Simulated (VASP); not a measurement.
# GaGe3 (Fm-3m) in VASP: single point with PBE-based global hybrid with 35 % exact exchange

Aim: the single point of GaGe3 with PBE-based global hybrid with 35 % exact exchange.

Everything below comes from runs of VASP 6.6.1. Logs are shortened: lines on timing, memory, paths and dates and some standing lists are left out, and cuts for length are marked.

## Step 1: The cell of the first run

The structure is cubic, space group Fm-3m (No. 225). The conventional cell has a = 6.774 Å, b = 6.774 Å, c = 6.774 Å, α = 90.00°, β = 90.00°, γ = 90.00°. Within 3.9 Å of Ge (site symmetry m-3m) lie 8 Ge at 2.93 Å and 6 Ga at 3.39 Å. Within 3.9 Å of Ge (site symmetry -43m) lie 10 Ge at 2.93 to 3.39 Å and 4 Ga at 2.93 Å. Ga (site symmetry m-3m) has 14 Ge at 2.93 to 3.39 Å within 3.9 Å.

## Step 2: Single point, PBE-based global hybrid with 35 % exact exchange

POSCAR reads:

```
GaGe3
1.0
    0.0000000000      3.3871670000      3.3871670000
    3.3871670000      0.0000000000      3.3871670000
    3.3871670000      3.3871670000      0.0000000000
Ge Ga
3 1
Direct
    0.5000000000      0.5000000000      0.5000000000
    0.7500000000      0.7500000000      0.7500000000
    0.2500000000      0.2500000000      0.2500000000
    0.0000000000      0.0000000000      0.0000000000
```

INCAR.step1 reads:

```
ALGO = Normal ; EDIFF = 1E-5
ENCUT = 520 ; GGA = PE
ISIF = 2 ; ISMEAR = -1
KPAR = 4 ; LASPH = True
LCHARG = False ; LREAL = False
LWAVE = True ; NBANDS = 36
NELM = 60 ; PREC = Accurate
SIGMA = 0.05
```

INCAR.step2 reads:

```
AEXX = 0.35 ; ALGO = Normal
EDIFF = 1E-6 ; ENCUT = 520
GGA = PE ; ISIF = 2
ISMEAR = -1 ; ISTART = 1
KPAR = 4 ; LASPH = True
LCHARG = False ; LHFCALC = True
LREAL = False ; LWAVE = False
NBANDS = 36 ; NELM = 60
PREC = Accurate ; PRECFOCK = Normal
SIGMA = 0.05
```

KPOINTS reads:

```
k-points
0
Gamma
  4 4 4
```

Potentials or basis: VASP PAW PBE potentials, release 64 (Ge_d, Ga_d).

Started as:

```
$ cat potpaw_PBE.64/Ge_d/POTCAR potpaw_PBE.64/Ga_d/POTCAR > POTCAR
$ cp INCAR.step1 INCAR
$ mpirun -np 4 vasp_std > vasp.out
$ cp INCAR.step2 INCAR
$ mpirun -np 4 vasp_std > vasp.out
```

OUTCAR:

```text
AEXX = 0.35
   EDIFF = 1E-6
   ENCUT = 520
   GGA = PE
   ISIF = 2
   ISMEAR = -1
   ISTART = 1
   LASPH = True
   LHFCALC = True
   LREAL = False
   NELM = 60
   PREC = Accurate
   PRECFOCK = Normal

 ion  position               nearest neighbor table
   1  0.500  0.500  0.500-
   2  0.750  0.750  0.750-
   3  0.250  0.250  0.250-
   4  0.000  0.000  0.000-

  LATTYP: Found a face centered cubic cell.
 ALAT       =     6.7743340000

  Lattice vectors:

 A1 = (   0.0000000000,   3.3871670000,   3.3871670000)
 A2 = (   3.3871670000,   0.0000000000,   3.3871670000)
 A3 = (   3.3871670000,   3.3871670000,   0.0000000000)

Analysis of symmetry for initial positions (statically):
=====================================================================
 Subroutine PRICEL returns:
 Original cell was already a primitive cell.

 Routine SETGRP: Setting up the symmetry group for a
 face centered cubic supercell.

 Subroutine GETGRP returns: Found 48 space group operations
 (whereof 48 operations were pure point group operations)
 out of a pool of 48 trial point group operations.

The static configuration has the point symmetry O_h .

Analysis of symmetry for dynamics (positions and initial velocities):
=====================================================================
 Subroutine PRICEL returns:
 Original cell was already a primitive cell.

 Routine SETGRP: Setting up the symmetry group for a
 face centered cubic supercell.

 Subroutine GETGRP returns: Found 48 space group operations
 (whereof 48 operations were pure point group operations)
 out of a pool of 48 trial point group operations.

The dynamic configuration has the point symmetry O_h .

 Subroutine INISYM returns: Found 48 space group operations
 (whereof 48 operations are pure point group operations),
 and found     1 'primitive' translations

----------------------------------------------------------------------------------------

                                     Primitive cell

  volume of cell :      77.7213

  direct lattice vectors                    reciprocal lattice vectors
     0.000000000  3.387167000  3.387167000    -0.147615987  0.147615987  0.147615987
     3.387167000  0.000000000  3.387167000     0.147615987 -0.147615987  0.147615987
     3.387167000  3.387167000  0.000000000     0.147615987  0.147615987 -0.147615987

  length of vectors
     4.790177509  4.790177509  4.790177509     0.255678390  0.255678390  0.255678390

  position of ions in fractional coordinates (direct lattice)
     0.500000000  0.500000000  0.500000000
     0.750000000  0.750000000  0.750000000
     0.250000000  0.250000000  0.250000000
     0.000000000  0.000000000  0.000000000

  ion indices of the primitive-cell ions
   primitive index   ion index
                 1           1
                 2           2
                 3           3
                 4           4

----------------------------------------------------------------------------------------

 KPOINTS: k-points

Automatic generation of k-mesh.
 Grid dimensions read from file:
 generate k-points for:    4    4    4

 Generating k-lattice:

  Cartesian coordinates                     Fractional coordinates (reciprocal lattice)
    -0.036903997  0.036903997  0.036903997     0.250000000  0.000000000  0.000000000
     0.036903997 -0.036903997  0.036903997     0.000000000  0.250000000  0.000000000
     0.036903997  0.036903997 -0.036903997     0.000000000  0.000000000  0.250000000

  Length of vectors
     0.063919597  0.063919597  0.063919597

  Shift w.r.t. Gamma in fractional coordinates (k-lattice)
     0.000000000  0.000000000  0.000000000

 Subroutine IBZKPT returns following result:
 ===========================================

 Found      8 irreducible k-points:

 Following reciprocal coordinates:
            Coordinates               Weight
  0.000000  0.000000  0.000000      1.000000
  0.250000  0.000000  0.000000      8.000000
  0.500000  0.000000  0.000000      4.000000
  0.250000  0.250000  0.000000      6.000000
  0.500000  0.250000  0.000000     24.000000
 -0.250000  0.250000  0.000000     12.000000
  0.500000  0.500000  0.000000      3.000000
 -0.250000  0.500000  0.250000      6.000000
   k-points           NKPTS =      8   k-points in BZ     NKDIM =     64   number of bands    NBANDS=     36
   number of dos      NEDOS =    301   number of ions     NIONS =      4
   total plane-waves  NPLWV =  46656
   dimension x,y,z NGX =    36 NGY =   36 NGZ =   36
   dimension x,y,z NGXF=    72 NGYF=   72 NGZF=   72
   ions per type =               3   1
   NGX,Y,Z   is equivalent  to a cutoff of  12.49, 12.49, 12.49 a.u.
   NGXF,Y,Z  is equivalent  to a cutoff of  24.99, 24.99, 24.99 a.u.
 SYSTEM =  unknown system
   PREC   = accura    normal or accurate (medium, high low for compatibility)
   ISTART =      1    job   : 0-new  1-cont  2-samecut
   ICHARG =      0    charge: 1-file 2-atom 10-const
   ISPIN  =      1    spin polarized calculation?
   LNONCOLLINEAR =      F non collinear calculations
   LSORBIT =      F    spin-orbit coupling
   LASPH  =      T    aspherical Exc in radial PAW
   ENCUT  =  520.0 eV  38.22 Ry    6.18 a.u.   8.91  8.91  8.91*2*pi/ulx,y,z
   NELM   =     60;   NELMIN=  2; NELMDL=  0     # of ELM steps
   EDIFF  = 0.1E-05   stopping-criterion for ELM
   LREAL  =      F    real-space projection
   EDIFFG = 0.1E-04   stopping-criterion for IOM
   NSW    =      0    number of steps for IOM
   IBRION =     -1    ionic relax: 0-MD 1-quasi-New 2-CG
   NFREE  =      0    steps in history (QN), initial steepest desc. (CG)
   ISIF   =      2    stress and relaxation
   ISYM   =      3    0-nonsym 1-usesym 2-fastsym
   POTIM  = 0.5000    time-step for ionic-motion
   TEBEG  =    0.0;   TEEND  =   0.0 temperature during run
   PSTRESS=    0.0 pullay stress
   NELECT =      55.0000    total number of electrons
   NUPDOWN=      -1.0000    fix difference up-down
   EMIN   =  10.00;   EMAX   =-10.00  energy-range for DOS
   EFERMI =   0.00;   METHOD = LEGACY
   ISMEAR =    -1;   SIGMA  =   0.05  broadening in eV -4-tet -1-fermi 0-gaus
   EFERMI_NEDOS =   21; number of points for ismear=-14 and -15
   IALGO  =     38    algorithm
   IMIX   =      1    mixing-type and parameters
     AMIX     =   0.40;   BMIX     =  1.00
     AMIX_MAG =   1.60;   BMIX_MAG =  1.00
  volume/ion in A,a.u.               =      19.43       131.12
  Fermi-wavevector in a.u.,A,eV,Ry     =   1.458867  2.756859 28.957195  2.128294
  Thomas-Fermi vector in A             =   2.575501
   LORBIT       =      0    0 simple, 1 ext, 2 COOP (PROOUT), +10 PAW based schemes
   GGA     = PE    functional components
   LHFCALC =     T    Hartree Fock is set to
   PRECFOCK=normal    Normal, Fast or Accurate (Low or Medium for compatibility)
   ENCUT4O =  -1.0   cutoff for four orbital integrals eV
   NKREDX  =     1    reduce k-point grid by
   NKREDY  =     1    reduce k-point grid by
   NKREDZ  =     1    reduce k-point grid by
   AEXX    =    0.3500 exact exchange contribution
   HFSCREEN=    0.0000 screening length (either q_TF or 0.3 A-1)
   HFSCREENC=   0.0000 screening length for correlation (either q_TF or 0.3 A-1)
   ENCUTFOCK=  -1.0 apply spherical cutoff to Coloumb kernel
   IVDW    =     0    specifies the selected vdW correction
   LEPSILON=     F    determine dielectric tensor
   LRPA    =     F    only Hartree local field effects (RPA)
 non-spin polarized calculation
  energy-cutoff  :      520.00
  volume of cell :       77.72
 maximum number of plane-waves:      2120
  NGX = 28; NGY = 28; NGZ = 28

 number of electron      55.0000039 magnetization

 Free energy of the ion-electron system (eV)
  ---------------------------------------------------
  ext. energy  EPLUGINS =         0.00000000
  ---------------------------------------------------
  free energy    TOTEN  =       -21.64048429 eV

  energy without entropy =      -21.64048338  energy(sigma->0) =      -21.64048384

 E-fermi :   6.3261     XC(G=0):  -7.7771

 val. band max:        5.6644609723   @ k =  -0.2500   0.2500   0.0000
 cond. band min:       6.9202369900   @ k =   0.0000   0.0000   0.0000
 fundamental gap:      1.2557760178
 Fermi energy:         6.3261056073

 k-point     1 :       0.0000    0.0000    0.0000
  band No.  band energies     occupation
      1     -23.9824      2.00000
      2     -23.9824      2.00000
      3     -23.9824      2.00000
      4     -23.9740      2.00000
      5     -23.9740      2.00000
      6     -23.9049      2.00000
[... 28 lines left out ...]
     35      11.7444      0.00000
     36      17.9228      0.00000

 k-point     2 :       0.2500    0.0000    0.0000
  band No.  band energies     occupation
      1     -23.9864      2.00000
      2     -23.9864      2.00000
      3     -23.9822      2.00000
      4     -23.9688      2.00000
      5     -23.9688      2.00000
      6     -23.8998      2.00000
[... 28 lines left out ...]
     35      14.4138      0.00000
     36      14.4138      0.00000

 k-point     3 :       0.5000    0.0000    0.0000
  band No.  band energies     occupation
      1     -23.9902      2.00000
      2     -23.9902      2.00000
      3     -23.9793      2.00000
      4     -23.9630      2.00000
      5     -23.9630      2.00000
      6     -23.8945      2.00000
[... 28 lines left out ...]
     35      14.3629      0.00000
     36      15.7718      0.00000

 k-point     4 :       0.2500    0.2500    0.0000
  band No.  band energies     occupation
      1     -23.9889      2.00000
      2     -23.9889      2.00000
      3     -23.9779      2.00000
      4     -23.9692      2.00000
      5     -23.9665      2.00000
      6     -23.9037      2.00000
[... 28 lines left out ...]
     35      14.6370      0.00000
     36      14.9116      0.00000

 k-point     5 :       0.5000    0.2500    0.0000
  band No.  band energies     occupation
      1     -23.9916      2.00000
      2     -23.9888      2.00000
      3     -23.9800      2.00000
      4     -23.9648      2.00000
      5     -23.9607      2.00000
      6     -23.8992      2.00000
[... 28 lines left out ...]
     35      14.6776      0.00000
     36      15.4781      0.00000

 k-point     6 :      -0.2500    0.2500    0.0000
  band No.  band energies     occupation
      1     -23.9890      2.00000
      2     -23.9879      2.00000
      3     -23.9829      2.00000
      4     -23.9641      2.00000
      5     -23.9640      2.00000
      6     -23.8976      2.00000
[... 28 lines left out ...]
     35      14.5478      0.00000
     36      16.2459      0.00000

 k-point     7 :       0.5000    0.5000    0.0000
  band No.  band energies     occupation
      1     -23.9930      2.00000
      2     -23.9930      2.00000
      3     -23.9741      2.00000
      4     -23.9667      2.00000
      5     -23.9569      2.00000
      6     -23.9072      2.00000
[... 28 lines left out ...]
     35      15.0576      0.00000
     36      15.0988      0.00000

 k-point     8 :      -0.2500    0.5000    0.2500
  band No.  band energies     occupation
      1     -23.9920      2.00000
      2     -23.9846      2.00000
      3     -23.9846      2.00000
      4     -23.9639      2.00000
      5     -23.9594      2.00000
      6     -23.8986      2.00000
[... 28 lines left out ...]
     35      13.4862      0.00000
     36      13.5784      0.00000

------------------------ aborting loop because EDIFF is reached ----------------------------------------

  FORCE on cell =-STRESS in cart. coord.  units (eV):
  Direction    XX          YY          ZZ          XY          YZ          ZX
  --------------------------------------------------------------------------------------
  -------------------------------------------------------------------------------------
  Total       -1.0092334     -1.0092334     -1.0092334      0.0000000      0.0000000     -0.0000000
  in kB      -20.8047445    -20.8047445    -20.8047445      0.0000000      0.0000000     -0.0000000
  external PRESSURE =     -20.8047445 kB  Pullay stress =       0.0000000 kB

 VOLUME and BASIS-vectors are now :
 -----------------------------------------------------------------------------
  energy-cutoff  :      520.00
  volume of cell :       77.72
      direct lattice vectors                 reciprocal lattice vectors
     0.000000000  3.387167000  3.387167000    -0.147615987  0.147615987  0.147615987
     3.387167000  0.000000000  3.387167000     0.147615987 -0.147615987  0.147615987
     3.387167000  3.387167000  0.000000000     0.147615987  0.147615987 -0.147615987

 POSITION                                       TOTAL-FORCE (eV/Angst)
 -----------------------------------------------------------------------------------
      3.38717      3.38717      3.38717        -0.000000      0.000000     -0.000000
      5.08075      5.08075      5.08075         0.000000     -0.000000     -0.000000
      1.69358      1.69358      1.69358         0.000000      0.000000      0.000000
      0.00000      0.00000      0.00000        -0.000000      0.000000     -0.000000
 -----------------------------------------------------------------------------------
    total drift:                                0.000000     -0.000000     -0.000001

  FREE ENERGIE OF THE ION-ELECTRON SYSTEM (eV)
  ---------------------------------------------------
  free  energy   TOTEN  =       -21.6404842948 eV

  energy  without entropy=      -21.6404833775  energy(sigma->0) =      -21.64048384
```

Wall time 46 min (4 MPI ranks of Oxide Virtual Turin-like, shared host); peak memory 0.23 GiB.

Results:

```
Free energy            : -21.6405 eV
Pressure               : -2.1 GPa
Band gap on the k mesh : zero (an odd number of electrons rules out a gap without spin polarisation)
```

Levels at points of the mesh, in eV from the Fermi level:
| k point | band 25 | band 26 | band 27 | band 28 | band 29 | band 30 | band 31 | band 32 |
| --- | --- | --- | --- | --- | --- | --- | --- | --- |
| (0.00, 0.00, 0.00) | -2.56 | -2.56 | -2.11 | -2.11 | -2.11 | -1.72 | 0.59 | 0.59 |
| (0.50, 0.00, 0.00) | -3.80 | -3.80 | -3.05 | -3.05 | 2.41 | 2.44 | 4.93 | 4.93 |
| (0.50, 0.50, 0.00) | -6.58 | -6.58 | 3.75 | 3.84 | 3.84 | 4.34 | 4.65 | 4.65 |

Caveat: the k points lie up to 0.40 Å⁻¹ apart, too coarse for converged energies and pressures of a metal; the PAW data sets were made with another functional, which shifts forces and pressure a little; an odd number of electrons without spin polarisation forces a metal; a magnetic or distorted state may lie lower.

The gap in the log of VASP goes by the Fermi energy; the results here count the filled bands.